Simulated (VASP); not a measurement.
A run of VASP 6.6.1 is set up as follows.

POSCAR

```
Ru
1.0
    0.0000000000      2.5818259214      2.5818259214
    2.5818259214      0.0000000000      2.5818259214
    2.5818259214      2.5818259214      0.0000000000
Ru
2
Direct
   -0.2825000000     -0.0725000000     -0.0725000000
    0.2825000000      0.0725000000      0.0725000000
```

Contents of INCAR.step1:

```
SYSTEM = Ru
ALGO = Normal ; EDIFF = 1E-5
ENCUT = 460 ; GGA = PE
GGA_COMPAT = .False. ; ISMEAR = -1
LASPH = .True. ; LCHARG = .False.
LREAL = .False. ; LWAVE = .True.
NBANDS = 23 ; NELM = 120
PREC = Accurate ; SIGMA = 0.05
```

File INCAR.step2:

```
SYSTEM = Ru
ALGO = Normal ; EDIFF = 1E-8
ENCUT = 460 ; GGA_COMPAT = .False.
ISIF = 2 ; ISMEAR = -1
ISTART = 1 ; LASPH = .True.
LCHARG = .False. ; LEFG = .True.
LMIXTAU = .True. ; LREAL = .False.
LWAVE = .False. ; METAGGA = R2SCAN
NBANDS = 23 ; NELM = 120
PREC = Accurate ; SIGMA = 0.05
```

File KPOINTS:

```
k-points
0
Gamma
  10 10 10
  0 0 0
```

Potentials or basis: VASP PAW PBE potentials, release 64 (Ru_sv).

The run is started by

```bash
$ cat potpaw_PBE.64/Ru_sv/POTCAR > POTCAR
$ cp INCAR.step1 INCAR
$ mpirun -np 1 vasp_std > vasp.out
$ cp INCAR.step2 INCAR
$ mpirun -np 1 vasp_std > vasp.out
```

**Question.** What does it give for the pressure?

**Answer.** 469.2 GPa.

**Question.** What does it give for the largest force?

**Answer.** 228.301 eV/Å.

**Question.** What does it give for the band gap on the k mesh?

**Answer.** Zero (bands 16 and 17 overlap by 0.70 eV).

Stress tensor (GPa, compression positive):
```
 469.24 -464.33 -464.33
-464.33  469.24  464.33
-464.33  464.33  469.24
```

Caveat: the cell differs from its parent crystal (shortest bond scaled by 0.58); atoms lie so close that the PAW spheres overlap strongly, which falsifies energies and pressures; the cell stands under pressure; without QUAD_EFG the Cq values of the log hold for a quadrupole moment of 1 mb, not for the nuclei; the PAW data sets were made with another functional, which shifts forces and pressure a little.

The VASP run behind this (2 atoms in its input) took 6.7 min on one MPI rank of Intel Xeon Platinum 8259CL (Skylake/Cascade Lake). The host was shared, so the time is rough.
